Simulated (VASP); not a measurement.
# KCl (Fm-3m) in VASP: single point with HSE06

Aim: the single point of KCl with HSE06.

Program: VASP 6.6.1. These are calculated values, not measurements. Logs are shortened: lines on timing, memory, paths and dates and some standing lists are left out, and cuts for length are marked.

**1. The cell of the first run**

Symmetry: Fm-3m, No. 225, cubic system. The conventional cell has a = 6.217 Å, b = 6.217 Å, c = 6.217 Å, α = 90.00°, β = 90.00°, γ = 90.00°. Within 4.1 Å of K (site symmetry m-3m) lie 6 Cl at 3.11 Å. Within 4.1 Å of Cl (site symmetry m-3m) lie 6 K at 3.11 Å.

**2. Single point, HSE06**

Contents of POSCAR:

```
KCl
1.0
    0.0000000000      3.1083780000      3.1083780000
    3.1083780000      0.0000000000      3.1083780000
    3.1083780000      3.1083780000      0.0000000000
K Cl
1 1
Direct
    0.0000000000      0.0000000000      0.0000000000
    0.5000000000      0.5000000000      0.5000000000
```

Contents of INCAR.step1:

```
SYSTEM = KCl
PREC     = Accurate       ! precision mode
ENCUT    = 400            ! plane-wave cutoff, eV
EDIFF    = 1E-5           ! SCF threshold, eV
ISMEAR   = -1             ! smearing method
SIGMA    = 0.0806         ! smearing width, eV
LREAL    = .False.        ! projectors in reciprocal space
LASPH    = .True.         ! aspherical terms in the spheres
NELM     = 120            ! most SCF steps
ALGO     = Normal         ! electronic algorithm
ISIF     = 2              ! what is computed and relaxed
LWAVE    = .True.         ! write WAVECAR
LCHARG   = .False.        ! write CHGCAR
NBANDS   = 15             ! bands
GGA      = PE             ! functional
GGA_COMPAT= .False.
```

Contents of INCAR.step2:

```
SYSTEM = KCl
PREC     = Accurate       ! precision mode
ENCUT    = 400            ! plane-wave cutoff, eV
EDIFF    = 1E-6           ! SCF threshold, eV
ISMEAR   = -1             ! smearing method
SIGMA    = 0.0806         ! smearing width, eV
LREAL    = .False.        ! projectors in reciprocal space
LASPH    = .True.         ! aspherical terms in the spheres
NELM     = 120            ! most SCF steps
ALGO     = Normal         ! electronic algorithm
ISIF     = 2              ! what is computed and relaxed
LWAVE    = .False.        ! write WAVECAR
LCHARG   = .False.        ! write CHGCAR
GGA      = PE             ! functional
LHFCALC  = .True.         ! exact exchange
HFSCREEN = 0.2079         ! screening, 1/A
PRECFOCK = Normal       
NBANDS   = 15             ! bands
ISTART   = 1            
GGA_COMPAT= .False.
```

Contents of KPOINTS:

```
Automatic mesh
0
Gamma
  3 3 3
  0 0 0
```

Potentials or basis: VASP PAW PBE potentials, release 64 (K_sv, Cl).

The run is started by

```
> cat potpaw_PBE.64/K_sv/POTCAR potpaw_PBE.64/Cl/POTCAR > POTCAR
> cp INCAR.step1 INCAR
> mpirun -np 1 vasp_std > vasp.out
> cp INCAR.step2 INCAR
> mpirun -np 1 vasp_std > vasp.out
```

OUTCAR:

```text
SYSTEM = KCl
   PREC = Accurate
   ENCUT = 400
   EDIFF = 1E-6
   ISMEAR = -1
   LREAL = .False.
   LASPH = .True.
   NELM = 120
   ISIF = 2
   GGA = PE
   LHFCALC = .True.
   HFSCREEN = 0.2079
   PRECFOCK = Normal
   ISTART = 1

 ion  position               nearest neighbor table
   1  0.000  0.000  0.000-   2 3.11   2 3.11   2 3.11   2 3.11   2 3.11   2 3.11
   2  0.500  0.500  0.500-   1 3.11   1 3.11   1 3.11   1 3.11   1 3.11   1 3.11

  LATTYP: Found a face centered cubic cell.
 ALAT       =     6.2167560000

  Lattice vectors:

 A1 = (   0.0000000000,   3.1083780000,   3.1083780000)
 A2 = (   3.1083780000,   0.0000000000,   3.1083780000)
 A3 = (   3.1083780000,   3.1083780000,   0.0000000000)

Analysis of symmetry for initial positions (statically):
=====================================================================
 Subroutine PRICEL returns:
 Original cell was already a primitive cell.

 Routine SETGRP: Setting up the symmetry group for a
 face centered cubic supercell.

 Subroutine GETGRP returns: Found 48 space group operations
 (whereof 48 operations were pure point group operations)
 out of a pool of 48 trial point group operations.

The static configuration has the point symmetry O_h .

Analysis of symmetry for dynamics (positions and initial velocities):
=====================================================================
 Subroutine PRICEL returns:
 Original cell was already a primitive cell.

 Routine SETGRP: Setting up the symmetry group for a
 face centered cubic supercell.

 Subroutine GETGRP returns: Found 48 space group operations
 (whereof 48 operations were pure point group operations)
 out of a pool of 48 trial point group operations.

The dynamic configuration has the point symmetry O_h .

 Subroutine INISYM returns: Found 48 space group operations
 (whereof 48 operations are pure point group operations),
 and found     1 'primitive' translations

----------------------------------------------------------------------------------------

                                     Primitive cell

  volume of cell :      60.0664

  direct lattice vectors                    reciprocal lattice vectors
     0.000000000  3.108378000  3.108378000    -0.160855597  0.160855597  0.160855597
     3.108378000  0.000000000  3.108378000     0.160855597 -0.160855597  0.160855597
     3.108378000  3.108378000  0.000000000     0.160855597  0.160855597 -0.160855597

  length of vectors
     4.395910325  4.395910325  4.395910325     0.278610067  0.278610067  0.278610067

  position of ions in fractional coordinates (direct lattice)
     0.000000000  0.000000000  0.000000000
     0.500000000  0.500000000  0.500000000

  ion indices of the primitive-cell ions
   primitive index   ion index
                 1           1
                 2           2

----------------------------------------------------------------------------------------

 KPOINTS: Automatic mesh

Automatic generation of k-mesh.
 Grid dimensions read from file:
 generate k-points for:    3    3    3

 Generating k-lattice:

  Cartesian coordinates                     Fractional coordinates (reciprocal lattice)
    -0.053618532  0.053618532  0.053618532     0.333333333  0.000000000  0.000000000
     0.053618532 -0.053618532  0.053618532     0.000000000  0.333333333  0.000000000
     0.053618532  0.053618532 -0.053618532     0.000000000  0.000000000  0.333333333

  Length of vectors
     0.092870022  0.092870022  0.092870022

  Shift w.r.t. Gamma in fractional coordinates (k-lattice)
     0.000000000  0.000000000  0.000000000

 Subroutine IBZKPT returns following result:
 ===========================================

 Found      4 irreducible k-points:

 Following reciprocal coordinates:
            Coordinates               Weight
  0.000000  0.000000  0.000000      1.000000
  0.333333  0.000000  0.000000      8.000000
  0.333333  0.333333  0.000000      6.000000
 -0.333333  0.333333  0.000000     12.000000
   k-points           NKPTS =      4   k-points in BZ     NKDIM =     27   number of bands    NBANDS=     15
   number of dos      NEDOS =    301   number of ions     NIONS =      2
   total plane-waves  NPLWV =  27000
   dimension x,y,z NGX =    30 NGY =   30 NGZ =   30
   dimension x,y,z NGXF=    60 NGYF=   60 NGZF=   60
   ions per type =               1   1
   NGX,Y,Z   is equivalent  to a cutoff of  11.35, 11.35, 11.35 a.u.
   NGXF,Y,Z  is equivalent  to a cutoff of  22.69, 22.69, 22.69 a.u.
 SYSTEM =  KCl
   PREC   = accura    normal or accurate (medium, high low for compatibility)
   ISTART =      1    job   : 0-new  1-cont  2-samecut
   ICHARG =      0    charge: 1-file 2-atom 10-const
   ISPIN  =      1    spin polarized calculation?
   LNONCOLLINEAR =      F non collinear calculations
   LSORBIT =      F    spin-orbit coupling
   LASPH  =      T    aspherical Exc in radial PAW
   ENCUT  =  400.0 eV  29.40 Ry    5.42 a.u.   7.17  7.17  7.17*2*pi/ulx,y,z
   NELM   =    120;   NELMIN=  2; NELMDL=  0     # of ELM steps
   EDIFF  = 0.1E-05   stopping-criterion for ELM
   LREAL  =      F    real-space projection
   EDIFFG = 0.1E-04   stopping-criterion for IOM
   NSW    =      0    number of steps for IOM
   IBRION =     -1    ionic relax: 0-MD 1-quasi-New 2-CG
   NFREE  =      0    steps in history (QN), initial steepest desc. (CG)
   ISIF   =      2    stress and relaxation
   ISYM   =      3    0-nonsym 1-usesym 2-fastsym
   POTIM  = 0.5000    time-step for ionic-motion
   TEBEG  =    0.0;   TEEND  =   0.0 temperature during run
   PSTRESS=    0.0 pullay stress
   NELECT =      16.0000    total number of electrons
   NUPDOWN=      -1.0000    fix difference up-down
   EMIN   =  10.00;   EMAX   =-10.00  energy-range for DOS
   EFERMI =   0.00;   METHOD = LEGACY
   ISMEAR =    -1;   SIGMA  =   0.08  broadening in eV -4-tet -1-fermi 0-gaus
   EFERMI_NEDOS =   21; number of points for ismear=-14 and -15
   IALGO  =     38    algorithm
   IMIX   =      1    mixing-type and parameters
     AMIX     =   0.40;   BMIX     =  1.00
     AMIX_MAG =   1.60;   BMIX_MAG =  1.00
  volume/ion in A,a.u.               =      30.03       202.67
  Fermi-wavevector in a.u.,A,eV,Ry     =   1.053346  1.990535 15.096175  1.109538
  Thomas-Fermi vector in A             =   2.188464
   LORBIT       =      0    0 simple, 1 ext, 2 COOP (PROOUT), +10 PAW based schemes
   GGA     = PE    functional components
   LHFCALC =     T    Hartree Fock is set to
   PRECFOCK=normal    Normal, Fast or Accurate (Low or Medium for compatibility)
   ENCUT4O =  -1.0   cutoff for four orbital integrals eV
   NKREDX  =     1    reduce k-point grid by
   NKREDY  =     1    reduce k-point grid by
   NKREDZ  =     1    reduce k-point grid by
   AEXX    =    0.2500 exact exchange contribution
   HFSCREEN=    0.2079 screening length (either q_TF or 0.3 A-1)
   HFSCREENC=   0.2079 screening length for correlation (either q_TF or 0.3 A-1)
   ENCUTFOCK=  -1.0 apply spherical cutoff to Coloumb kernel
   IVDW    =     0    specifies the selected vdW correction
   LEPSILON=     F    determine dielectric tensor
   LRPA    =     F    only Hartree local field effects (RPA)
 non-spin polarized calculation
  energy-cutoff  :      400.00
  volume of cell :       60.07
 maximum number of plane-waves:      1113
 NGX is ok and might be reduce to    30

 number of electron      16.0000004 magnetization

 Free energy of the ion-electron system (eV)
  ---------------------------------------------------
  ext. energy  EPLUGINS =         0.00000000
  ---------------------------------------------------
  free energy    TOTEN  =        -7.85084652 eV

  energy without entropy =       -7.85084652  energy(sigma->0) =       -7.85084652

 E-fermi :  -0.7816     XC(G=0):  -6.4281

 val. band max:       -2.6817966859   @ k =   0.0000   0.0000   0.0000
 cond. band min:       3.9539912160   @ k =   0.0000   0.0000   0.0000
 fundamental gap:      6.6357879018
 Fermi energy:        -0.7816096858

 k-point     1 :       0.0000    0.0000    0.0000
  band No.  band energies     occupation
      1     -31.8575      2.00000
      2     -15.9892      2.00000
      3     -13.9660      2.00000
      4     -13.9660      2.00000
      5     -13.9660      2.00000
      6      -2.6818      2.00000
      7      -2.6818      2.00000
      8      -2.6818      2.00000
      9       3.9540      0.00000
     10       7.2566      0.00000
     11       7.2566      0.00000
     12       7.2566      0.00000
     13       8.2827      0.00000
     14       8.2827      0.00000
     15      11.7108      0.00000

 k-point     2 :       0.3333    0.0000    0.0000
  band No.  band energies     occupation
      1     -31.8475      2.00000
      2     -16.1214      2.00000
      3     -13.9715      2.00000
      4     -13.9715      2.00000
      5     -13.7754      2.00000
      6      -3.5950      2.00000
      7      -2.9610      2.00000
      8      -2.9610      2.00000
      9       5.8619      0.00000
     10       7.1447      0.00000
     11       8.6760      0.00000
     12       8.6760      0.00000
     13       9.7402      0.00000
     14       9.7402      0.00000
     15      12.2009      0.00000

 k-point     3 :       0.3333    0.3333    0.0000
  band No.  band energies     occupation
      1     -31.8445      2.00000
      2     -15.9751      2.00000
      3     -14.0156      2.00000
      4     -14.0156      2.00000
      5     -13.9670      2.00000
      6      -3.4639      2.00000
      7      -2.8817      2.00000
      8      -2.8817      2.00000
      9       5.5462      0.00000
     10       6.2713      0.00000
     11       9.0794      0.00000
     12       9.6831      0.00000
     13       9.9803      0.00000
     14       9.9803      0.00000
     15      11.1535      0.00000

 k-point     4 :      -0.3333    0.3333    0.0000
  band No.  band energies     occupation
      1     -31.8412      2.00000
      2     -16.0171      2.00000
      3     -14.0858      2.00000
      4     -13.9970      2.00000
      5     -13.8594      2.00000
      6      -3.4514      2.00000
      7      -3.2253      2.00000
      8      -3.0363      2.00000
      9       6.4537      0.00000
     10       7.5526      0.00000
     11       8.7544      0.00000
     12       9.1941      0.00000
     13       9.8795      0.00000
     14      10.7396      0.00000
     15      11.8565      0.00000

------------------------ aborting loop because EDIFF is reached ----------------------------------------

  FORCE on cell =-STRESS in cart. coord.  units (eV):
  Direction    XX          YY          ZZ          XY          YZ          ZX
  --------------------------------------------------------------------------------------
  -------------------------------------------------------------------------------------
  Total        0.4854280      0.4854280      0.4854280      0.0000000      0.0000000     -0.0000000
  in kB       12.9480360     12.9480360     12.9480360      0.0000000      0.0000000     -0.0000000
  external PRESSURE =      12.9480360 kB  Pullay stress =       0.0000000 kB

 VOLUME and BASIS-vectors are now :
 -----------------------------------------------------------------------------
  energy-cutoff  :      400.00
  volume of cell :       60.07
      direct lattice vectors                 reciprocal lattice vectors
     0.000000000  3.108378000  3.108378000    -0.160855597  0.160855597  0.160855597
     3.108378000  0.000000000  3.108378000     0.160855597 -0.160855597  0.160855597
     3.108378000  3.108378000  0.000000000     0.160855597  0.160855597 -0.160855597

 POSITION                                       TOTAL-FORCE (eV/Angst)
 -----------------------------------------------------------------------------------
      0.00000      0.00000      0.00000        -0.000000      0.000000      0.000000
      3.10838      3.10838      3.10838         0.000000      0.000000     -0.000000
 -----------------------------------------------------------------------------------
    total drift:                                0.000000     -0.000000      0.000000

  FREE ENERGIE OF THE ION-ELECTRON SYSTEM (eV)
  ---------------------------------------------------
  free  energy   TOTEN  =        -7.8508465153 eV

  energy  without entropy=       -7.8508465153  energy(sigma->0) =       -7.85084652
```

Wall time 2.2 min (1 thread of Intel Xeon (Emerald Rapids), shared host); peak memory 0.27 GiB.

Results:

* Free energy: -7.8508 eV
* Pressure: 1.3 GPa
* Band gap on the k mesh: 6.64 eV

Caveat: the k points lie up to 0.58 Å⁻¹ apart; the PAW data sets were made with another functional, which shifts forces and pressure a little.
